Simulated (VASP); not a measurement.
Here is a VASP 6.6.1 calculation.

The input INCAR:

```
SYSTEM = Si2W
PREC = Accurate ; ENCUT = 500
EDIFF = 1E-6 ; ISMEAR = 1
SIGMA = 0.1 ; LREAL = .FALSE.
LASPH = .TRUE. ; NELM = 120
ALGO = Normal ; ISIF = 2
LWAVE = .FALSE. ; LCHARG = .TRUE.
GGA = PE ; LELF = .TRUE.
LVHAR = .TRUE. ; NBANDS = 18
GGA_COMPAT = .FALSE.
```

KPOINTS

```
Automatic mesh
0
G
  17 17 17
  0 0 0
```

POSCAR

```
Si2W
1.0
   -1.6146003643      1.6146003643      3.9339553220
    1.6146003643     -1.6146003643      3.9339553220
    1.6146003643      1.6146003643     -3.9339553220
Si W
2 1
Direct
    0.3345207121      0.3345207121      0.0000000000
    0.6654792879      0.6654792879      0.0000000000
    0.0000000000      0.0000000000      0.0000000000
```

Potentials or basis: VASP PAW PBE potentials, release 64 (Si, W_sv).

Launch:

```sh
$ cat potpaw_PBE.64/Si/POTCAR potpaw_PBE.64/W_sv/POTCAR > POTCAR
$ mpirun -np 1 vasp_std > vasp.out
```

(1) Estimate the pressure.

(2) Estimate the band gap on the k mesh.

Results:

(1) 0.0 GPa.

(2) zero (bands 11 and 12 overlap by 1.20 eV).

Caveat: spin-orbit coupling is left out, which moves the levels of the heavy elements.

Timing: the PBE single point behind this (3 atoms in its input) took 7.3 min on one MPI rank of Intel Xeon 8481C. The host was shared with other jobs, which can slow a run.
